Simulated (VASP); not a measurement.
# In2Bi2Se5 (an interface model) in VASP: single point with PBEsol+D3(BJ)

Aim: the single point of In2Bi2Se5 (an interface model) with PBEsol+D3(BJ).

All numbers are computed with VASP 6.6.1; they aren't measurements. Logs are shortened: lines on timing, memory, paths and dates and some standing lists are left out, and cuts for length are marked.

### 1 The cell of the first run

The cell holds layers of an interface, 9 atoms: a = 4.004 Å, b = 4.004 Å, c = 30.580 Å, α = 90.00°, β = 90.00°, γ = 120.00°.

### 2 Single point, PBEsol+D3(BJ)

INCAR

```
SYSTEM = In2Bi2Se5
PREC = Accurate
ENCUT = 400
EDIFF = 1E-6
ISMEAR = 0
SIGMA = 0.04
LREAL = .False.
LASPH = .True.
NELM = 120
ALGO = Normal
ISIF = 2
LWAVE = .False.
LCHARG = .False.
LDIPOL = .True.
IDIPOL = 3
DIPOL = 0.5 0.5 0.503
GGA = PS
IVDW = 12
NBANDS = 53
GGA_COMPAT = .False.
NELMDL = -8
```

KPOINTS

```
Automatic mesh
0
Gamma
  12 12 1
  0 0 0
```

POSCAR

```
In2Bi2Se5
1.0
    4.0038833025      0.0000000000      0.0000000000
   -2.0019416513      3.4674646537      0.0000000000
    0.0000000000      0.0000000000     30.5800000000
Se In Bi
5 2 2
Direct
    0.6666666667      0.3333333333      0.2551845648
    0.6666666667      0.3333333333      0.4284374706
    0.3333333333      0.6666666667      0.5170051519
    0.0000000000      0.0000000000      0.6327475199
    0.6666666667      0.3333333333      0.7487660169
    0.3333333333      0.6666666667      0.2967154568
    0.3333333333      0.6666666667      0.3868551242
    0.6666666667      0.3333333333      0.5694946634
    0.3333333333      0.6666666667      0.6961870988
```

Potentials or basis: VASP PAW PBE potentials, release 64 (Se, In_d, Bi_d).

On the command line:

```bash
$ cat potpaw_PBE.64/Se/POTCAR potpaw_PBE.64/In_d/POTCAR potpaw_PBE.64/Bi_d/POTCAR > POTCAR
$ mpirun -np 1 vasp_std > vasp.out
```

OUTCAR:

```text
SYSTEM = In2Bi2Se5
   PREC = Accurate
   ENCUT = 400
   EDIFF = 1E-6
   ISMEAR = 0
   LREAL = .False.
   LASPH = .True.
   NELM = 120
   ISIF = 2
   GGA = PS
   IVDW = 12
   NELMDL = -8
 IVDW          = 12

 ion  position               nearest neighbor table
   1  0.667  0.333  0.255-   6 2.64   6 2.64   6 2.64
   2  0.667  0.333  0.428-   7 2.64   7 2.64   7 2.64
   3  0.333  0.667  0.517-   8 2.81   8 2.81   8 2.81
   4  0.000  0.000  0.633-   8 3.01   8 3.01   8 3.01   9 3.02   9 3.02   9 3.02
   5  0.667  0.333  0.749-   9 2.82   9 2.82   9 2.82
   6  0.333  0.667  0.297-   1 2.64   1 2.64   1 2.64   7 2.76
   7  0.333  0.667  0.387-   2 2.64   2 2.64   2 2.64   6 2.76
   8  0.667  0.333  0.569-   3 2.81   3 2.81   3 2.81   4 3.01   4 3.01   4 3.01
   9  0.333  0.667  0.696-   5 2.82   5 2.82   5 2.82   4 3.02   4 3.02   4 3.02

  LATTYP: Found a hexagonal cell.
 ALAT       =     4.0038833025
 C/A-ratio  =     7.6375852365

  Lattice vectors:

 A1 = (   4.0038833025,   0.0000000000,   0.0000000000)
 A2 = (  -2.0019416513,   3.4674646537,   0.0000000000)
 A3 = (   0.0000000000,   0.0000000000,  30.5800000000)

Analysis of symmetry for initial positions (statically):
=====================================================================
 Subroutine PRICEL returns:
 Original cell was already a primitive cell.

 Routine SETGRP: Setting up the symmetry group for a
 hexagonal supercell.

 Subroutine GETGRP returns: Found  6 space group operations
 (whereof  6 operations were pure point group operations)
 out of a pool of 24 trial point group operations.

The static configuration has the point symmetry C_3v.

Analysis of symmetry for dynamics (positions and initial velocities):
=====================================================================
 Subroutine PRICEL returns:
 Original cell was already a primitive cell.

 Routine SETGRP: Setting up the symmetry group for a
 hexagonal supercell.

 Subroutine GETGRP returns: Found  6 space group operations
 (whereof  6 operations were pure point group operations)
 out of a pool of 24 trial point group operations.

The dynamic configuration has the point symmetry C_3v.

 Subroutine INISYM returns: Found  6 space group operations
 (whereof  6 operations are pure point group operations),
 and found     1 'primitive' translations

----------------------------------------------------------------------------------------

                                     Primitive cell

  volume of cell :     424.5520

  direct lattice vectors                    reciprocal lattice vectors
     4.003883303  0.000000000  0.000000000     0.249757529  0.144197577  0.000000000
    -2.001941651  3.467464654  0.000000000     0.000000000  0.288395153  0.000000000
     0.000000000  0.000000000 30.580000000     0.000000000  0.000000000  0.032701112

  length of vectors
     4.003883303  4.003883302 30.580000000     0.288395153  0.288395153  0.032701112

  position of ions in fractional coordinates (direct lattice)
     0.666666667  0.333333333  0.255184565
     0.666666667  0.333333333  0.428437471
     0.333333333  0.666666667  0.517005152
     0.000000000  0.000000000  0.632747520
     0.666666667  0.333333333  0.748766017
     0.333333333  0.666666667  0.296715457
     0.333333333  0.666666667  0.386855124
     0.666666667  0.333333333  0.569494663
     0.333333333  0.666666667  0.696187099

  ion indices of the primitive-cell ions
   primitive index   ion index
                 1           1
                 2           2
                 3           3
                 4           4
                 5           5
                 6           6
                 7           7
                 8           8
                 9           9

----------------------------------------------------------------------------------------

 KPOINTS: Automatic mesh

Automatic generation of k-mesh.
 Grid dimensions read from file:
 generate k-points for:   12   12    1

 Generating k-lattice:

  Cartesian coordinates                     Fractional coordinates (reciprocal lattice)
     0.020813127  0.012016465  0.000000000     0.083333333  0.000000000  0.000000000
     0.000000000  0.024032929  0.000000000     0.000000000  0.083333333  0.000000000
     0.000000000  0.000000000  0.032701112     0.000000000  0.000000000  1.000000000

  Length of vectors
     0.024032929  0.024032929  0.032701112

  Shift w.r.t. Gamma in fractional coordinates (k-lattice)
     0.000000000  0.000000000  0.000000000

 Subroutine IBZKPT returns following result:
 ===========================================

 Found     19 irreducible k-points:

 Following reciprocal coordinates:
            Coordinates               Weight
  0.000000  0.000000  0.000000      1.000000
  0.083333 -0.000000  0.000000      6.000000
  0.166667 -0.000000  0.000000      6.000000
  0.250000  0.000000  0.000000      6.000000
  0.333333 -0.000000  0.000000      6.000000
  0.416667 -0.000000  0.000000      6.000000
[... 11 lines left out ...]
  0.333333  0.250000  0.000000     12.000000
  0.333333  0.333333  0.000000      2.000000
   k-points           NKPTS =     19   k-points in BZ     NKDIM =     19   number of bands    NBANDS=     53
   number of dos      NEDOS =    301   number of ions     NIONS =      9
   total plane-waves  NPLWV = 156800
   dimension x,y,z NGX =    28 NGY =   28 NGZ =  200
   dimension x,y,z NGXF=    56 NGYF=   56 NGZF=  400
   ions per type =               5   2   2
   NGX,Y,Z   is equivalent  to a cutoff of  11.63, 11.63, 10.87 a.u.
   NGXF,Y,Z  is equivalent  to a cutoff of  23.25, 23.25, 21.75 a.u.
 SYSTEM =  In2Bi2Se5
   PREC   = accura    normal or accurate (medium, high low for compatibility)
   ISTART =      0    job   : 0-new  1-cont  2-samecut
   ICHARG =      2    charge: 1-file 2-atom 10-const
   ISPIN  =      1    spin polarized calculation?
   LNONCOLLINEAR =      F non collinear calculations
   LSORBIT =      F    spin-orbit coupling
   LASPH  =      T    aspherical Exc in radial PAW
   ENCUT  =  400.0 eV  29.40 Ry    5.42 a.u.   6.53  6.53 49.87*2*pi/ulx,y,z
   NELM   =    120;   NELMIN=  2; NELMDL= -8     # of ELM steps
   EDIFF  = 0.1E-05   stopping-criterion for ELM
   LREAL  =      F    real-space projection
   EDIFFG = 0.1E-04   stopping-criterion for IOM
   NSW    =      0    number of steps for IOM
   IBRION =     -1    ionic relax: 0-MD 1-quasi-New 2-CG
   NFREE  =      0    steps in history (QN), initial steepest desc. (CG)
   ISIF   =      2    stress and relaxation
   ISYM   =      2    0-nonsym 1-usesym 2-fastsym
   POTIM  = 0.5000    time-step for ionic-motion
   TEBEG  =    0.0;   TEEND  =   0.0 temperature during run
   PSTRESS=    0.0 pullay stress
   NELECT =      86.0000    total number of electrons
   NUPDOWN=      -1.0000    fix difference up-down
   EMIN   =  10.00;   EMAX   =-10.00  energy-range for DOS
   EFERMI =   0.00;   METHOD = LEGACY
   ISMEAR =     0;   SIGMA  =   0.04  broadening in eV -4-tet -1-fermi 0-gaus
   EFERMI_NEDOS =   21; number of points for ismear=-14 and -15
   IALGO  =     38    algorithm
   IMIX   =      4    mixing-type and parameters
     AMIX     =   0.40;   BMIX     =  1.00
     AMIX_MAG =   1.60;   BMIX_MAG =  1.00
  volume/ion in A,a.u.               =      47.17       318.34
  Fermi-wavevector in a.u.,A,eV,Ry     =   0.961459  1.816894 12.577266  0.924403
  Thomas-Fermi vector in A             =   2.090832
   LORBIT       =      0    0 simple, 1 ext, 2 COOP (PROOUT), +10 PAW based schemes
   GGA     = PS    functional components
   LHFCALC =     F    Hartree Fock is set to
   AEXX    =    0.0000 exact exchange contribution
   IVDW    =    12    specifies the selected vdW correction
   LEPSILON=     F    determine dielectric tensor
   LRPA    =     F    only Hartree local field effects (RPA)
 non-spin polarized calculation
 Gauss-broadening in eV      SIGMA  =   0.04
  energy-cutoff  :      400.00
  volume of cell :      424.55
 maximum number of plane-waves:      7827
 NGX is ok and might be reduce to    28
   NGX = 13   NGY = 13   NGZ = 99

 dipolmoment           0.000000      0.000000      0.000009 electrons x Angstroem

 number of electron      85.9999990 magnetization

 dipolmoment           0.000000      0.000000     -0.002328 electrons x Angstroem

 Free energy of the ion-electron system (eV)
  ---------------------------------------------------
  ext. energy  EPLUGINS =         0.00000000
  ---------------------------------------------------
  free energy    TOTEN  =       -37.46556392 eV

  energy without entropy =      -37.46556392  energy(sigma->0) =      -37.46556392

 E-fermi :   0.6062     XC(G=0):  -5.9514

 val. band max:        0.4091005268   @ k =   0.0833  -0.0000   0.0000
 cond. band min:       1.1361150311   @ k =   0.0000   0.0000   0.0000
 fundamental gap:      0.7270145043
 Fermi energy:         0.6061889116

 k-point     1 :       0.0000    0.0000    0.0000
  band No.  band energies     occupation
      1     -22.4474      2.00000
      2     -22.4474      2.00000
      3     -22.4395      2.00000
      4     -22.4395      2.00000
      5     -22.4221      2.00000
      6     -22.4158      2.00000
[... 45 lines left out ...]
     52       4.9447      0.00000
     53       4.9447      0.00000

 k-point     2 :       0.0833   -0.0000    0.0000
  band No.  band energies     occupation
      1     -22.4484      2.00000
      2     -22.4448      2.00000
      3     -22.4405      2.00000
      4     -22.4369      2.00000
      5     -22.4206      2.00000
      6     -22.4144      2.00000
[... 45 lines left out ...]
     52       4.5566      0.00000
     53       5.0223      0.00000
[... 894 lines left out ...]
     52       5.1430      0.00000
     53       5.2971      0.00000

 k-point    19 :       0.3333    0.3333    0.0000
  band No.  band energies     occupation
      1     -22.4497      2.00000
      2     -22.4439      2.00000
      3     -22.4410      2.00000
      4     -22.4276      2.00000
      5     -22.4157      2.00000
      6     -22.4154      2.00000
[... 45 lines left out ...]
     52       5.1031      0.00000
     53       5.1546      0.00000

------------------------ aborting loop because EDIFF is reached ----------------------------------------

 vacuum level on the upper side and lower side of the slab       (xc-potential included)        -0.189        -0.147

 Edisp (eV)   -2.74482

 E8    (eV) :    -1.8843

  FORCE on cell =-STRESS in cart. coord.  units (eV):
  Direction    XX          YY          ZZ          XY          YZ          ZX
  --------------------------------------------------------------------------------------
  -------------------------------------------------------------------------------------
  Total       0.31012     0.31012     0.02190    -0.00000    -0.00000    -0.00000
  in kB       1.17034     1.17034     0.08265    -0.00000    -0.00000    -0.00000
  external pressure =        0.81 kB  Pullay stress =        0.00 kB

 VOLUME and BASIS-vectors are now :
 -----------------------------------------------------------------------------
  energy-cutoff  :      400.00
  volume of cell :      424.55
      direct lattice vectors                 reciprocal lattice vectors
     4.003883303  0.000000000  0.000000000     0.249757529  0.144197577  0.000000000
    -2.001941651  3.467464654  0.000000000     0.000000000  0.288395153  0.000000000
     0.000000000  0.000000000 30.580000000     0.000000000  0.000000000  0.032701112

 POSITION                                       TOTAL-FORCE (eV/Angst)
 -----------------------------------------------------------------------------------
      2.00194      1.15582      7.80354        -0.000000      0.000000     -0.017354
      2.00194      1.15582     13.10162         0.000000     -0.000000      0.019896
     -0.00000      2.31164     15.81002        -0.000000     -0.000000     -0.018900
      0.00000      0.00000     19.34942        -0.000000     -0.000000     -0.000783
      2.00194      1.15582     22.89726        -0.000000      0.000000      0.021669
     -0.00000      2.31164      9.07356         0.000000     -0.000000      0.016212
     -0.00000      2.31164     11.83003         0.000000     -0.000000     -0.021961
      2.00194      1.15582     17.41515         0.000000      0.000000      0.016156
     -0.00000      2.31164     21.28940        -0.000000     -0.000000     -0.014934
 -----------------------------------------------------------------------------------
    total drift:                                0.000000     -0.000000      0.001442

  FREE ENERGIE OF THE ION-ELECTRON SYSTEM (eV)
  ---------------------------------------------------
  free  energy   TOTEN  =       -40.2103874733 eV

  energy  without entropy=      -40.2103874733  energy(sigma->0) =      -40.21038747

 vacuum level on the upper side and lower side of the slab         5.767         5.812
```

It took 13 min on 1 thread of Oxide Virtual Turin-like, shared host; peak memory 0.53 GiB.

Results:

* Free energy: -40.2104 eV
* Largest force: 0.022 eV/Å
* Band gap on the k mesh: 0.73 eV (least direct gap 0.79 eV)
* Dispersion energy per atom: -0.305 eV

Forces in eV/Å, atoms in the order of the input:
```
Se   0.000  0.000 -0.017
Se   0.000  0.000  0.020
Se   0.000  0.000 -0.019
Se   0.000  0.000 -0.001
Se   0.000  0.000  0.022
In   0.000  0.000  0.016
In   0.000  0.000 -0.022
Bi   0.000  0.000  0.016
Bi   0.000  0.000 -0.015
```

Caveat: the PAW data sets were made with another functional, which shifts forces and pressure a little; spin-orbit coupling is left out, which moves the levels of the heavy elements.
